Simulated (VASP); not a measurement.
Write the native input for VASP 6.6.1 that does the following.

```
Task                   : relaxation of cell and atoms
Functional             : PBE
Potentials or basis    : VASP PAW PBE potentials, release 64 (Al, N)
Cutoff                 : 600 eV
k mesh                 : 6 × 6 × 2
Occupations            : gaussian, width 0.2 eV
Spin                   : no spin polarisation
Dipole correction      : no
Further INCAR settings : ALGO = Normal; EDIFF = 1e-06; IBRION = 2; EDIFFG = -0.08; NSW = 36; ISIF = 3
```

The structure of Al2N3 lies in POSCAR:

```
Al2N3
1.0
    3.1200000000      0.0000000000      0.0000000000
   -1.5600000000      2.7019992600      0.0000000000
    0.0000000000      0.0000000000     14.0000000000
Al N
4 6
Direct
    0.6666666700      0.3333333300      0.4250000000
    0.3333333300      0.6666666700      0.2750000000
    0.3333333300      0.6666666700      0.5750000000
    0.6666666700      0.3333333300      0.7250000000
    0.0000000000      0.0000000000      0.9610000000
    0.0000000000      0.0000000000      0.0390000000
    0.3333333300      0.6666666700      0.4250000000
    0.6666666700      0.3333333300      0.2750000000
    0.6666666700      0.3333333300      0.5750000000
    0.3333333300      0.6666666700      0.7250000000
```

These files were run (other wordings do the same):

INCAR

```
SYSTEM = Al2N3
PREC     = Accurate       ! precision mode
ENCUT    = 600            ! plane-wave cutoff, eV
EDIFF    = 1E-6           ! SCF threshold, eV
ISMEAR   = 0              ! smearing method
SIGMA    = 0.2            ! smearing width, eV
LREAL    = .FALSE.        ! projectors in reciprocal space
LASPH    = .TRUE.         ! aspherical terms in the spheres
NELM     = 60             ! most SCF steps
ALGO     = Normal         ! electronic algorithm
ISIF     = 3              ! what is computed and relaxed
LWAVE    = .FALSE.        ! write WAVECAR
LCHARG   = .FALSE.        ! write CHGCAR
GGA      = PE             ! functional
IBRION   = 2              ! ionic algorithm
NSW      = 36             ! ionic steps
EDIFFG   = -0.08          ! ionic threshold
```

KPOINTS

```
Automatic mesh
0
G
  6 6 2
  0 0 0
```

Potentials or basis: VASP PAW PBE potentials, release 64 (Al, N).

Launch:

```bash
$ cat potpaw_PBE.64/Al/POTCAR potpaw_PBE.64/N/POTCAR > POTCAR
$ mpirun -np 1 vasp_std > vasp.out
```

It gave:

- Relaxed volume: 13.02 Å³/atom
- Relaxed cell: a = 3.256 Å, b = 3.256 Å, c = 14.176 Å, α = 90.00°, β = 90.00°, γ = 120.00°
- Space group after relaxing (to 0.1 Å): P-3m1 (No. 164)
- Energy gained by relaxing: 80.9 meV/atom
- Ionic steps: 18
- Pressure after relaxing: -0.1 GPa
- Largest force after relaxing: 0.075 eV/Å
- Band gap on the k mesh: 1.76 eV (least direct gap 2.32 eV)

Caveat: the standard files for N, O and F lose accuracy on very short bonds; the relaxation stopped at a loose force limit of 0.08 eV/Å, so its end isn't a converged minimum.

It took 5.9 min on 1 thread of Intel(R) Xeon(R) 6975P-C (Granite Rapids), on a shared host, peak memory 0.3 GiB.
